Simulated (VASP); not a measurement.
Set up this calculation in VASP 6.6.1, as the native input.

```yaml
Task: single point
Functional: r2SCAN
Potentials_or_basis: VASP PAW PBE potentials, release 64 (Ti_sv, Al)
Cutoff: 550 eV
k_mesh: 16 × 16 × 16
Occupations: gaussian, width 0.15 eV
Spin: no spin polarisation
Dipole_correction: no
Further_INCAR_settings: ALGO = Normal; EDIFF = 1e-06; NBANDS = 14
```

TiAl:

```
Ti Al
1.0
     3.30623    0.00000    0.00000
     0.00000    3.30623    0.00000
     0.00000    0.00000    3.43339
Ti Al
1 1
Direct
  0.00000 0.00000 0.00000
  0.50000 0.50000 0.50000
```

This cell differs from its parent crystal: strain +0.040 along x and y, +0.080 along z.

These files were run (other wordings do the same):

POSCAR

```
TiAl
1.0
    3.3062265600      0.0000000000      0.0000000000
    0.0000000000      3.3062265600      0.0000000000
    0.0000000000      0.0000000000      3.4333891200
Ti Al
1 1
Direct
    0.0000000000      0.0000000000      0.0000000000
    0.5000000000      0.5000000000      0.5000000000
```

INCAR.step1

```
SYSTEM = TiAl
  PREC = Accurate
  ENCUT = 550
  ISMEAR = 0
  SIGMA = 0.15
  LREAL = .FALSE.
  LASPH = .TRUE.
  NELM = 120
  NBANDS = 14
  GGA = PE
  ALGO = Normal
  EDIFF = 1E-5
  LWAVE = .TRUE.
  LCHARG = .FALSE.
  GGA_COMPAT = .FALSE.
```

INCAR.step2

```
SYSTEM = TiAl
  PREC = Accurate
  ENCUT = 550
  EDIFF = 1E-6
  ISMEAR = 0
  SIGMA = 0.15
  LREAL = .FALSE.
  LASPH = .TRUE.
  NELM = 120
  ALGO = Normal
  ISIF = 2
  LWAVE = .FALSE.
  LCHARG = .FALSE.
  METAGGA = R2SCAN
  LMIXTAU = .TRUE.
  NBANDS = 14
  ISTART = 1
  GGA_COMPAT = .FALSE.
```

KPOINTS

```
regular mesh
0
G
  16 16 16
  0 0 0
```

Potentials or basis: VASP PAW PBE potentials, release 64 (Ti_sv, Al).

Launch:

```bash
$ cat potpaw_PBE.64/Ti_sv/POTCAR potpaw_PBE.64/Al/POTCAR > POTCAR
$ cp INCAR.step1 INCAR
$ mpirun -np 1 vasp_std > vasp.out
$ cp INCAR.step2 INCAR
$ mpirun -np 1 vasp_std > vasp.out
```

It gave:

```json
{
  "Pressure": "-14.0 GPa",
  "Band gap on the k mesh": "zero (an odd number of electrons rules out a gap without spin polarisation)"
}
```

Caveat: the cell differs from its parent crystal (strain +0.040 along x and y, +0.080 along z); the cell stands under tension; the PAW data sets were made with another functional, which shifts forces and pressure a little.

It took 13 min on 1 thread of Oxide Virtual Turin-like Processor, with other jobs on the host, peak memory 0.32 GiB.
